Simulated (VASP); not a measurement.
# Ge2SbO3 (Cmmm) in VASP: single point with PBE

Aim: the single point of Ge2SbO3 with PBE.

Program: VASP 6.6.1. These are calculated values, not measurements. Logs are shortened: lines on timing, memory, paths and dates and some standing lists are left out, and cuts for length are marked.

### 1 The cell of the first run

Symmetry: Cmmm, No. 65, orthorhombic system. The conventional cell has a = 4.609 Å, b = 13.455 Å, c = 3.209 Å, α = 90.00°, β = 90.00°, γ = 90.00°. Within 3.0 Å of Ge (site symmetry 2/m) lie 4 O at 2.26 Å and 2 Ge at 2.30 Å. Within 3.0 Å of Sb (site symmetry mmm) lie 6 O at 2.26 to 2.81 Å. O (site symmetry m2m) has 1 Sb at 2.26 Å and 4 Ge at 2.26 Å within 3.0 Å. O (site symmetry mmm) has 4 Sb at 2.81 Å and 10 O at 3.21 to 3.60 Å and 4 Ge at 3.56 Å within 3.7 Å.

The cell was generated, and may not be a known phase.

### 2 Single point, PBE

Input file INCAR:

```
PREC = Accurate
ENCUT = 520
EDIFF = 1E-6
ISMEAR = 0
SIGMA = 0.1
LREAL = False
LASPH = True
NELM = 60
ALGO = Normal
ISIF = 2
LWAVE = False
LCHARG = False
GGA = PE
NBANDS = 34
```

Input file KPOINTS:

```
Automatic mesh
0
Gamma
  10 10 12
```

Input file POSCAR:

```
Ge2SbO3
1.0
    2.3043496113     -6.7274847377      0.0000000000
    2.3043496113      6.7274847377      0.0000000000
    0.0000000000      0.0000000000      3.2093609190
Ge Sb O
2 1 3
Direct
    0.0000000000      0.5000000000      0.5000000000
    0.5000000000      0.0000000000      0.5000000000
    0.5000000000      0.5000000000      0.0000000000
    0.3321412654      0.6678587346      0.0000000000
    0.6678587346      0.3321412654      0.0000000000
    0.0000000000      0.0000000000      0.5000000000
```

Potentials or basis: VASP PAW PBE potentials, release 64 (Ge_d, Sb, O).

The run is started by

```
$ cat potpaw_PBE.64/Ge_d/POTCAR potpaw_PBE.64/Sb/POTCAR potpaw_PBE.64/O/POTCAR > POTCAR
$ mpirun -np 1 vasp_std > vasp.out
```

OUTCAR:

```text
PREC = Accurate
   ENCUT = 520
   EDIFF = 1E-6
   ISMEAR = 0
   LREAL = False
   LASPH = True
   NELM = 60
   ISIF = 2
   GGA = PE

 ion  position               nearest neighbor table
   1  0.000  0.500  0.500-   4 2.26   5 2.26   4 2.26   5 2.26   2 2.30   2 2.30
   2  0.500  0.000  0.500-   4 2.26   5 2.26   4 2.26   5 2.26   1 2.30   1 2.30
   3  0.500  0.500  0.000-   4 2.26   5 2.26   6 2.81   6 2.81   6 2.81   6 2.81
   4  0.332  0.668  0.000-   3 2.26   2 2.26   1 2.26   1 2.26   2 2.26
   5  0.668  0.332  0.000-   3 2.26   2 2.26   1 2.26   1 2.26   2 2.26
   6  0.000  0.000  0.500-   3 2.81   3 2.81   3 2.81   3 2.81

  LATTYP: Found a base centered orthorhombic cell.
 ALAT       =     4.6086992226
 B/A-ratio  =     2.9194722471
 C/A-ratio  =     0.6963702260

  Lattice vectors:

 A1 = (   2.3043496113,  -6.7274847377,   0.0000000000)
 A2 = (   2.3043496113,   6.7274847377,   0.0000000000)
 A3 = (   0.0000000000,   0.0000000000,   3.2093609190)

Analysis of symmetry for initial positions (statically):
=====================================================================
 Subroutine PRICEL returns:
 Original cell was already a primitive cell.

 Routine SETGRP: Setting up the symmetry group for a
 base centered orthorhombic supercell.

 Subroutine GETGRP returns: Found  8 space group operations
 (whereof  8 operations were pure point group operations)
 out of a pool of  8 trial point group operations.

The static configuration has the point symmetry D_2h.

Analysis of symmetry for dynamics (positions and initial velocities):
=====================================================================
 Subroutine PRICEL returns:
 Original cell was already a primitive cell.

 Routine SETGRP: Setting up the symmetry group for a
 base centered orthorhombic supercell.

 Subroutine GETGRP returns: Found  8 space group operations
 (whereof  8 operations were pure point group operations)
 out of a pool of  8 trial point group operations.

The dynamic configuration has the point symmetry D_2h.

 Subroutine INISYM returns: Found  8 space group operations
 (whereof  8 operations are pure point group operations),
 and found     1 'primitive' translations

----------------------------------------------------------------------------------------

                                     Primitive cell

  volume of cell :      99.5061

  direct lattice vectors                    reciprocal lattice vectors
     2.304349611 -6.727484738  0.000000000     0.216980964 -0.074321982  0.000000000
     2.304349611  6.727484738  0.000000000     0.216980964  0.074321982  0.000000000
     0.000000000  0.000000000  3.209360919     0.000000000  0.000000000  0.311588514

  length of vectors
     7.111193854  7.111193854  3.209360919     0.229356700  0.229356700  0.311588514

  position of ions in fractional coordinates (direct lattice)
     0.000000000  0.500000000  0.500000000
     0.500000000  0.000000000  0.500000000
     0.500000000  0.500000000  0.000000000
     0.332141265  0.667858735  0.000000000
     0.667858735  0.332141265  0.000000000
     0.000000000  0.000000000  0.500000000

  ion indices of the primitive-cell ions
   primitive index   ion index
                 1           1
                 2           2
                 3           3
                 4           4
                 5           5
                 6           6

----------------------------------------------------------------------------------------

 KPOINTS: Automatic mesh

Automatic generation of k-mesh.
 Grid dimensions read from file:
 generate k-points for:   10   10   12

 Generating k-lattice:

  Cartesian coordinates                     Fractional coordinates (reciprocal lattice)
     0.021698096 -0.007432198  0.000000000     0.100000000 -0.000000000  0.000000000
     0.021698096  0.007432198  0.000000000    -0.000000000  0.100000000  0.000000000
     0.000000000  0.000000000  0.025965710     0.000000000  0.000000000  0.083333333

  Length of vectors
     0.022935670  0.022935670  0.025965710

  Shift w.r.t. Gamma in fractional coordinates (k-lattice)
     0.000000000  0.000000000  0.000000000

 Subroutine IBZKPT returns following result:
 ===========================================

 Found    217 irreducible k-points:

 Following reciprocal coordinates:
            Coordinates               Weight
  0.000000  0.000000  0.000000      1.000000
  0.100000  0.000000  0.000000      4.000000
  0.200000  0.000000  0.000000      4.000000
  0.300000  0.000000  0.000000      4.000000
  0.400000  0.000000  0.000000      4.000000
  0.500000  0.000000  0.000000      2.000000
[... 16 lines left out ...]
  0.300000  0.300000  0.000000      2.000000
  0.400000  0.300000  0.000000      4.000000
 [... further k-points ...]
   k-points           NKPTS =    217   k-points in BZ     NKDIM =    217   number of bands    NBANDS=     34
   number of dos      NEDOS =    301   number of ions     NIONS =      6
   total plane-waves  NPLWV =  69984
   dimension x,y,z NGX =    54 NGY =   54 NGZ =   24
   dimension x,y,z NGXF=   108 NGYF=  108 NGZF=   48
   ions per type =               2   1   3
   NGX,Y,Z   is equivalent  to a cutoff of  12.62, 12.62, 12.43 a.u.
   NGXF,Y,Z  is equivalent  to a cutoff of  25.25, 25.25, 24.86 a.u.
 SYSTEM =  unknown system
   PREC   = accura    normal or accurate (medium, high low for compatibility)
   ISTART =      0    job   : 0-new  1-cont  2-samecut
   ICHARG =      2    charge: 1-file 2-atom 10-const
   ISPIN  =      1    spin polarized calculation?
   LNONCOLLINEAR =      F non collinear calculations
   LSORBIT =      F    spin-orbit coupling
   LASPH  =      T    aspherical Exc in radial PAW
   ENCUT  =  520.0 eV  38.22 Ry    6.18 a.u.  13.22 13.22  5.97*2*pi/ulx,y,z
   NELM   =     60;   NELMIN=  2; NELMDL= -5     # of ELM steps
   EDIFF  = 0.1E-05   stopping-criterion for ELM
   LREAL  =      F    real-space projection
   EDIFFG = 0.1E-04   stopping-criterion for IOM
   NSW    =      0    number of steps for IOM
   IBRION =     -1    ionic relax: 0-MD 1-quasi-New 2-CG
   NFREE  =      0    steps in history (QN), initial steepest desc. (CG)
   ISIF   =      2    stress and relaxation
   ISYM   =      2    0-nonsym 1-usesym 2-fastsym
   POTIM  = 0.5000    time-step for ionic-motion
   TEBEG  =    0.0;   TEEND  =   0.0 temperature during run
   PSTRESS=    0.0 pullay stress
   NELECT =      51.0000    total number of electrons
   NUPDOWN=      -1.0000    fix difference up-down
   EMIN   =  10.00;   EMAX   =-10.00  energy-range for DOS
   EFERMI =   0.00;   METHOD = LEGACY
   ISMEAR =     0;   SIGMA  =   0.10  broadening in eV -4-tet -1-fermi 0-gaus
   EFERMI_NEDOS =   21; number of points for ismear=-14 and -15
   IALGO  =     38    algorithm
   IMIX   =      4    mixing-type and parameters
     AMIX     =   0.40;   BMIX     =  1.00
     AMIX_MAG =   1.60;   BMIX_MAG =  1.00
  volume/ion in A,a.u.               =      16.58       111.92
  Fermi-wavevector in a.u.,A,eV,Ry     =   1.310132  2.475790 23.353659  1.716445
  Thomas-Fermi vector in A             =   2.440683
   LORBIT       =      0    0 simple, 1 ext, 2 COOP (PROOUT), +10 PAW based schemes
   GGA     = PE    functional components
   LHFCALC =     F    Hartree Fock is set to
   AEXX    =    0.0000 exact exchange contribution
   IVDW    =     0    specifies the selected vdW correction
   LEPSILON=     F    determine dielectric tensor
   LRPA    =     F    only Hartree local field effects (RPA)
 non-spin polarized calculation
 Gauss-broadening in eV      SIGMA  =   0.10
  energy-cutoff  :      520.00
  volume of cell :       99.51
 maximum number of plane-waves:      2706
 NGX is ok and might be reduce to    54

 number of electron      50.9999956 magnetization

 Free energy of the ion-electron system (eV)
  ---------------------------------------------------
  ext. energy  EPLUGINS =         0.00000000
  ---------------------------------------------------
  free energy    TOTEN  =       -29.49275200 eV

  energy without entropy =      -29.48439914  energy(sigma->0) =      -29.48857557

 E-fermi :   4.9399     XC(G=0): -10.0718

 val. band max:        4.9278317438   @ k =  -0.3000   0.2000   0.0000
 cond. band min:       4.9400491332   @ k =  -0.4000   0.3000   0.0833
 fundamental gap:      0.0122173894
 Fermi energy:         4.9398881676

 k-point     1 :       0.0000    0.0000    0.0000
  band No.  band energies     occupation
      1     -20.7550      2.00000
      2     -20.5135      2.00000
      3     -20.4943      2.00000
      4     -20.4074      2.00000
      5     -20.3885      2.00000
      6     -20.3648      2.00000
[... 26 lines left out ...]
     33      10.7620      0.00000
     34      11.8656      0.00000

 k-point     2 :       0.1000    0.0000    0.0000
  band No.  band energies     occupation
      1     -20.7374      2.00000
      2     -20.5071      2.00000
      3     -20.4879      2.00000
      4     -20.4046      2.00000
      5     -20.3900      2.00000
      6     -20.3629      2.00000
[... 26 lines left out ...]
     33      11.1355      0.00000
     34      11.7292      0.00000

 k-point     3 :       0.2000    0.0000    0.0000
  band No.  band energies     occupation
      1     -20.6867      2.00000
      2     -20.4892      2.00000
      3     -20.4701      2.00000
      4     -20.3957      2.00000
      5     -20.3949      2.00000
      6     -20.3645      2.00000
[... 26 lines left out ...]
     33      11.4038      0.00000
     34      11.7291      0.00000
[... 704 lines left out ...]
 k-point    23 :       0.3000    0.3000    0.0000
  band No.  band energies     occupation
      1     -20.5160      2.00000
      2     -20.4325      2.00000
      3     -20.4163      2.00000
      4     -20.4160      2.00000
      5     -20.3863      2.00000
      6     -20.3468      2.00000
[... 26 lines left out ...]
     33      10.8239      0.00000
     34      11.7125      0.00000

 k-point    24 :       0.4000    0.3000    0.0000
  band No.  band energies     occupation
      1     -20.6088      2.00000
      2     -20.4625      2.00000
      3     -20.4450      2.00000
      4     -20.4031      2.00000
      5     -20.3778      2.00000
      6     -20.3731      2.00000
[... 26 lines left out ...]
     33      11.1160      0.00000
     34      12.5614      0.00000

 [... further k-points ...]

------------------------ aborting loop because EDIFF is reached ----------------------------------------

  FORCE on cell =-STRESS in cart. coord.  units (eV):
  Direction    XX          YY          ZZ          XY          YZ          ZX
  --------------------------------------------------------------------------------------
  -------------------------------------------------------------------------------------
  Total       -0.1197496     -0.2469262     -0.0262041     -0.0000000      0.0000000      0.0000000
  in kB       -1.9281245     -3.9758335     -0.4219200     -0.0000000      0.0000000      0.0000000
  external PRESSURE =      -2.1086260 kB  Pullay stress =       0.0000000 kB

 VOLUME and BASIS-vectors are now :
 -----------------------------------------------------------------------------
  energy-cutoff  :      520.00
  volume of cell :       99.51
      direct lattice vectors                 reciprocal lattice vectors
     2.304349611 -6.727484738  0.000000000     0.216980964 -0.074321982  0.000000000
     2.304349611  6.727484738  0.000000000     0.216980964  0.074321982  0.000000000
     0.000000000  0.000000000  3.209360919     0.000000000  0.000000000  0.311588514

 POSITION                                       TOTAL-FORCE (eV/Angst)
 -----------------------------------------------------------------------------------
      1.15217      3.36374      1.60468         0.000000     -0.000000      0.000000
      1.15217     -3.36374      1.60468        -0.000000     -0.000000      0.000000
      2.30435      0.00000      0.00000         0.000000     -0.000000      0.000000
      2.30435      2.25853      0.00000         0.000000     -0.061580      0.000000
      2.30435     -2.25853      0.00000         0.000000      0.061580     -0.000000
      0.00000      0.00000      1.60468         0.000000      0.000000      0.000000
 -----------------------------------------------------------------------------------
    total drift:                                0.000000     -0.000000      0.000000

  FREE ENERGIE OF THE ION-ELECTRON SYSTEM (eV)
  ---------------------------------------------------
  free  energy   TOTEN  =       -29.4927519970 eV

  energy  without entropy=      -29.4843991403  energy(sigma->0) =      -29.48857557
```

Run time: 25 min. Hardware: 1 thread of Intel Xeon 8481C, shared host; peak memory 0.73 GiB.

Results:

| Property | Result |
| --- | --- |
| Free energy | -29.4928 eV |
| Pressure | -0.2 GPa |
| Largest force | 0.062 eV/Å |
| Band gap on the k mesh | zero (an odd number of electrons rules out a gap without spin polarisation) |

Forces on the atoms (eV/Å):
```
Ge   0.000  0.000  0.000
Ge   0.000  0.000  0.000
Sb   0.000  0.000  0.000
O    0.000 -0.062  0.000
O    0.000  0.062  0.000
O    0.000  0.000  0.000
```

Levels at points of the mesh, in eV from the Fermi level:
```csv
k point,band 23,band 24,band 25,band 26,band 27,band 28
"(0.00, 0.00, 0.00)",-2.23,-1.77,-0.68,0.52,0.56,3.56
"(0.50, 0.00, 0.00)",-1.28,-0.50,-0.29,0.40,1.29,1.57
"(0.50, 0.50, 0.00)",-1.78,-1.05,-0.67,0.37,0.49,3.57
"(0.00, 0.00, 0.50)",-2.90,-1.85,-1.22,-0.92,-0.54,1.73
"(0.50, 0.00, 0.50)",-2.83,-2.72,-0.82,0.87,2.40,3.48
"(0.50, 0.50, 0.50)",-2.05,-1.81,-1.74,-0.96,-0.76,0.49
```

Caveat: spin-orbit coupling is left out, which moves the levels of the heavy elements; an odd number of electrons without spin polarisation forces a metal; a magnetic or distorted state may lie lower.
